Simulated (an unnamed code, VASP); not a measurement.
**Tl: VASP beside the unnamed code**

```
CELL_PARAMETERS angstrom
-1.98952 1.98952 1.89247
1.98952 -1.98952 1.89247
1.98952 1.98952 -1.89247
ATOMIC_POSITIONS crystal
Tl 0.00000 0.00000 0.00000
```

Change from the starting cell: strain +0.025 along x and y, -0.025 along z, atoms carried along.

Alike in both runs: task single point; functional PBEsol; k mesh 18 × 18 × 18; occupations gaussian, width 0.15 eV; no spin polarisation.

|  | VASP | unnamed code |
| --- | --- | --- |
| version | VASP 6.6.1 | unnamed code |
| potentials or method | VASP PAW PBE potentials, release 64 (Tl_d) | scalar-relativistic, plane waves, PAW |
| plane-wave cutoff (eV) | 520 | 420 |
| valence electrons in the cell | 13 | 13 |

The unnamed code gave:

| Property | Result |
| --- | --- |
| gap on the k mesh at the Fermi level (eV) | none |
| pressure (GPa) | -1.5 |
| traceless stress, the component that is largest in VASP (GPa) | 0.21 |

Problem. What did VASP give for the same quantities?

Solution. gap on the k mesh at the Fermi level (eV): none; pressure (GPa): -1.6; traceless stress, the component that is largest in VASP (GPa): 0.21.

VASP's potentials were made for PBE, not for PBEsol. A gap of «none» marks a metal or a gap that the smearing closes. With one functional, cell and mesh, what is left measures potentials, basis and numerics.

Spin-orbit coupling is off throughout.

Cost of the runs:

|  | VASP | unnamed code |
| --- | --- | --- |
| wall time | not given | 5.6 s |
| run on | 1 core | 1 thread |
| processor | Intel Xeon 6975P-C (Granite Rapids) | Arm Neoverse V2 |
| launch command | `mpirun -np 1 vasp_std > vasp.out` | `dft run input.yaml --threads 1 --pin off --max-ram 2560MiB --backend cpu --events-out ev --progress --plain --runs-dir out` |

Each run was timed once on a shared host, so it is rough. A run may also have computed things that aren't shown. The unnamed code was a development build. These times show the scale of the cost.
